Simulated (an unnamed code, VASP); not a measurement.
# TaN: VASP beside the unnamed code

```
Ta N
1.0
     3.05000    0.00000    0.00000
    -3.05000    5.28276    0.00000
     0.00000    0.00000    4.94000
Ta N
4 4
Direct
  0.33333 0.33333 0.00000
  0.66667 0.16667 0.50000
  0.33333 0.83333 0.00000
  0.66667 0.66667 0.50000
  0.33333 0.33333 0.38500
  0.66667 0.16667 0.88500
  0.33333 0.83333 0.38500
  0.66667 0.66667 0.88500
```

Alike in both runs: task single point; functional LDA; k mesh 7 × 7 × 4; occupations gaussian, width 0.05 eV; collinear spin.

|  | VASP | unnamed code |
| --- | --- | --- |
| version | VASP 6.6.1 | unnamed code |
| potentials or method | VASP PAW LDA potentials, release 64 (Ta_pv, N) | scalar-relativistic, plane waves, PAW |
| plane-wave cutoff (eV) | 520 | 420 |
| valence electrons in the cell | 64 | 72 |

The unnamed code gave:

- gap on the k mesh at the Fermi level (eV): none
- rms of the force components (eV/Å): 1.187
- net moment per atom (μB): 0.00

Task: Estimate VASP's values.

Result: gap on the k mesh at the Fermi level (eV): none; rms of the force components (eV/Å): 1.196; net moment per atom (μB): 0.00.

LDA's correlation is that of Perdew and Zunger in VASP and of Perdew and Wang (1992) in the unnamed code. A gap of «none» marks a metal or a gap that the smearing closes. VASP's potentials hold 64 valence electrons a cell and the unnamed code's 72, so a difference there can come from the potentials and not from the codes. The unnamed code's warnings: seeded moment not kept.

Neither program's run includes spin-orbit coupling.

Run times:

|  | VASP | unnamed code |
| --- | --- | --- |
| wall time | not given | 19 s |
| run on | 1 core | 4 threads |
| processor | Intel Xeon Platinum 8259CL (Skylake/Cascade Lake) | Arm Neoverse V2 |
| launch command | `mpirun -np 1 vasp_std > vasp.out` | `dft run input.yaml --threads 4 --pin off --max-ram 6144MiB --backend cpu --events-out ev --progress --plain --runs-dir out` |

Each run was timed once on a shared host, so it is rough. A time includes anything else that the run computed. The unnamed code was a development build. These times show the scale of the cost.
